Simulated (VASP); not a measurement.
TaC, 2 atoms in the cell. Symmetry: Fm-3m, No. 225, cubic system. Conventional cell: a = 4.386 Å, b = 4.386 Å, c = 4.386 Å, α = 90.00°, β = 90.00°, γ = 90.00°. Within 2.9 Å of Ta (site symmetry m-3m) lie 6 C at 2.19 Å. Within 2.9 Å of C (site symmetry m-3m) lie 6 Ta at 2.19 Å. 

```yaml
Program: VASP 6.6.1
Task: single point
Functional: PBEsol
Potentials_or_basis: VASP PAW PBE potentials, release 64 (Ta_pv, C)
Cutoff: 600 eV
k_mesh: 10 × 10 × 10
Occupations: fermi-dirac, width 0.05 eV
Spin: no spin polarisation
Dipole_correction: no
Further_INCAR_settings: ALGO = Normal; EDIFF = 1e-06; NBANDS = 14
```

Potentials or basis: VASP PAW PBE potentials, release 64 (Ta_pv, C).

The run is started by

```sh
$ cat potpaw_PBE.64/Ta_pv/POTCAR potpaw_PBE.64/C/POTCAR > POTCAR
$ mpirun -np 1 vasp_std > vasp.out
```

Hardware: 1 thread of AMD EPYC 7R13 Processor (Zen 3) (shared host).

Q: Estimate the wall time of this run.

A: Run time: 26 s on 1 thread of AMD EPYC 7R13 Processor (Zen 3), with other jobs on the host, peak memory 0.14 GiB. Counts: scf iterations 12, k points 47.
